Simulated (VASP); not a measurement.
Write the native input for VASP 6.6.1 that does the following.

```
Task                   : single point
Functional             : PBEsol
Potentials or basis    : VASP PAW PBE potentials, release 64 (Na_pv)
Cutoff                 : 520 eV
k mesh                 : 10 × 5 × 1
Occupations            : gaussian, width 0.1 eV
Spin                   : no spin polarisation
Dipole correction      : yes
Further INCAR settings : ALGO = Fast; EDIFF = 1e-06; NBANDS = 30; ISYM = 0
```

The structure of Na lies in POSCAR:

```
Na
1.0
    3.7241712022      0.0000000000      0.0000000000
   -1.8620856011      6.8454848088      0.0000000000
    0.0000000000      0.0000000000     21.1637923381
Na
6
Direct
    0.7822352067      0.5644704135      0.3543788316
    0.0507334664      0.1014669327      0.3767820882
    0.3932247644      0.7864495289      0.4887983717
    0.6617230241      0.3234460481      0.5112016283
    0.0042143221      0.0084286443      0.6232179118
    0.2727125818      0.5454251635      0.6456211684
```

This cell differs from its parent crystal: atoms taken out.

The input as run:

INCAR

```
  PREC = Accurate
  ENCUT = 520
  EDIFF = 1E-6
  ISMEAR = 0
  SIGMA = 0.1
  LREAL = False
  LASPH = True
  NELM = 60
  ALGO = Fast
  ISIF = 2
  LWAVE = False
  LCHARG = False
  LDIPOL = True
  IDIPOL = 3
  DIPOL = 0.5 0.5 0.500
  GGA = PS
  NBANDS = 30
  ISYM = 0
```

KPOINTS

```
Automatic mesh
0
Gamma
  10 5 1
```

Potentials or basis: VASP PAW PBE potentials, release 64 (Na_pv).

The run is started by

```bash
$ cat potpaw_PBE.64/Na_pv/POTCAR > POTCAR
$ mpirun -np 1 vasp_std > vasp.out
```

Results of the run:

```json
{
 "Largest force": "0.020 eV/Å",
 "Band gap on the k mesh": "zero (bands 21 and 22 overlap by 2.03 eV)"
}
```

Caveat: the cell differs from its parent crystal (atoms taken out); the PAW data sets were made with another functional, which shifts forces and pressure a little.

Wall time 10 min on 1 thread of Intel(R) Xeon(R) Platinum 8375C CPU @ 2.90GHz (Ice Lake) (shared host), peak memory 0.69 GiB.
